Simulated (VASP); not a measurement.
Input of a VASP 6.6.1 run:

Contents of INCAR:

```
ALGO = Normal
EDIFF = 1E-6
ENCUT = 600
GGA = PE
GGA_COMPAT = False
ISIF = 2
ISMEAR = -1
ISPIN = 2
LASPH = True
LCHARG = True
LELF = True
LMAXMIX = 4
LORBIT = 11
LREAL = False
LVHAR = True
LWAVE = False
MAGMOM = 2
NBANDS = 15
NELM = 200
PREC = Accurate
SIGMA = 0.1
```

File KPOINTS:

```
k-points
0
Gamma
  14 14 14
```

File POSCAR:

```
Ni
1.0
    0.0000000000      1.7721000000      1.7721000000
    1.7721000000      0.0000000000      1.7721000000
    1.7721000000      1.7721000000      0.0000000000
Ni
1
Direct
    0.0000000000      0.0000000000      0.0000000000
```

Potentials or basis: VASP PAW PBE potentials, release 64 (Ni).

The run is started by

```bash
$ cat potpaw_PBE.64/Ni/POTCAR > POTCAR
$ mpirun -np 1 vasp_std > vasp.out
```

Q: What does it give for the site moments?

A: Ni +0.62 μB.

Q: Predict the net moment.

A: 0.61 μB per cell.

Q: Predict the pressure.

A: -3.8 GPa.

Caveat: the cell stands under tension.

Run time: the PBE single point behind this took 46 s of wall time on one MPI rank of Intel Xeon 8481C. The host was shared with other jobs, which can slow a run.
